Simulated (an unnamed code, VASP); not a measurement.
# Tl2Zn: VASP beside the unnamed code

```
Zn Tl
1.0
    -2.56361    2.56361    3.32560
     2.56361   -2.56361    3.32560
     2.56361    2.56361   -3.32560
Zn Tl
1 2
Cartesian
  0.0000 0.0000 3.3256
  0.0000 2.5636 1.6628
  2.5636 0.0000 1.6628
```

Alike in both runs: functional PBE; k mesh 5 × 5 × 5; occupations gaussian, width 0.2 eV; no spin polarisation.

The unnamed code relaxed the structure, and its values are those at the end. VASP's run is a single point on that final structure, the one shown.

|  | VASP | unnamed code |
| --- | --- | --- |
| version | VASP 6.6.1 | unnamed code |
| potentials or method | VASP PAW PBE potentials, release 64 (Zn, Tl_d) | scalar-relativistic, plane waves, PAW |
| plane-wave cutoff (eV) | 500 | 420 |
| valence electrons in the cell | 38 | 38 |

|  | VASP | unnamed code | unnamed code less VASP |
| --- | --- | --- | --- |
| gap on the k mesh at the Fermi level (eV) | none | none | - |
| pressure (GPa) | -0.2 | -0.2 | +0.02 |

A gap of «none» marks a metal or a gap that the smearing closes. The functional is the same, so the differences come from potentials, cutoffs and numerics.

Neither program's run includes spin-orbit coupling.

Cost of the runs:

- unnamed code: 3.8 s of wall time on 1 thread of an Intel Xeon 6975P-C (Granite Rapids), started by `dft run input.yaml --threads 1 --pin off --max-ram 2560MiB --backend cpu --events-out ev --progress --plain --runs-dir out`.

Each run was timed once on a shared host, so it is rough. The unnamed code's time covers its whole relaxation, of 3 steps. The unnamed code was a development build. These times show the scale of the cost.
